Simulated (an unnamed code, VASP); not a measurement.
Two plane-wave programs on P

File POSCAR:

```
P
1.0
    4.2791653088      0.0000000000      0.0000000000
   -2.1395826544      3.7058658645      0.0000000000
    0.0000000000      0.0000000000      7.0606227596
P
4
Direct
    0.3333333333      0.6666666667      0.4375000000
    0.6666666667      0.3333333333      0.9375000000
    0.6666666667      0.3333333333      0.5625000000
    0.3333333333      0.6666666667      0.0625000000
```

Contents of INCAR.step1:

```
ALGO = Normal
EDIFF = 1E-4
ENCUT = 520
GGA = PE
ISMEAR = 0
LASPH = True
LCHARG = False
LREAL = False
LWAVE = True
NBANDS = 18
NELM = 80
PREC = Accurate
SIGMA = 0.1
```

INCAR.step2

```
ALGO = Normal
EDIFF = 1E-6
ENCUT = 520
ISIF = 2
ISMEAR = 0
ISTART = 1
LASPH = True
LCHARG = False
LMIXTAU = True
LREAL = False
LWAVE = False
METAGGA = R2SCAN
NBANDS = 18
NELM = 80
PREC = Accurate
SIGMA = 0.1
```

The input KPOINTS:

```
k-points
0
Gamma
  6 6 4
```

Input for the unnamed code:

```yaml
crystal:
  lattice:
    - [4.2791653088, 0.0, 0.0]
    - [-2.1395826544, 3.7058658645, 0.0]
    - [0.0, 0.0, 7.0606227596]
  atoms:
    - { symbol: P, position: [0.3333333333, 0.6666666667, 0.4375] }
    - { symbol: P, position: [0.6666666667, 0.3333333333, 0.9375] }
    - { symbol: P, position: [0.6666666667, 0.3333333333, 0.5625] }
    - { symbol: P, position: [0.3333333333, 0.6666666667, 0.0625] }
basis:
  ecutwfc: 500
kpoints:
  mp_grid: { grid: [6, 6, 4] }
hamiltonian:
  xc: r2scan
scf:
  occupations: { method: gaussian, width: 0.1 }
  lower_state_search: "off"
output:
  forces: true
  stress: true
  eigenvalues: true
```

Alike in both runs: task single point; functional r2SCAN; k mesh 6 × 6 × 4; occupations gaussian, width 0.1 eV; no spin polarisation.

|  | VASP | unnamed code |
| --- | --- | --- |
| version | VASP 6.6.1 | unnamed code |
| potentials or method | VASP PAW PBE potentials, release 64 (P) | scalar-relativistic, plane waves, PAW |
| plane-wave cutoff (eV) | 520 | 500 |
| valence electrons in the cell | 20 | 20 |

The unnamed code gave:

```
gap on the k mesh at the Fermi level (eV)                     : none
pressure (GPa)                                                : -9.5
traceless stress, the component that is largest in VASP (GPa) : -1.72
rms of the force components (eV/Å)                            : 0.105
```

Q: Which values does VASP return?

A: gap on the k mesh at the Fermi level (eV): none; pressure (GPa): -9.6; traceless stress, the component that is largest in VASP (GPa): -1.72; rms of the force components (eV/Å): 0.104.

VASP's potentials were made for PBE, not for r2SCAN. Atom by atom the forces differ by 0.000 eV/Å (rms over components). A gap of «none» marks a metal or a gap that the smearing closes.
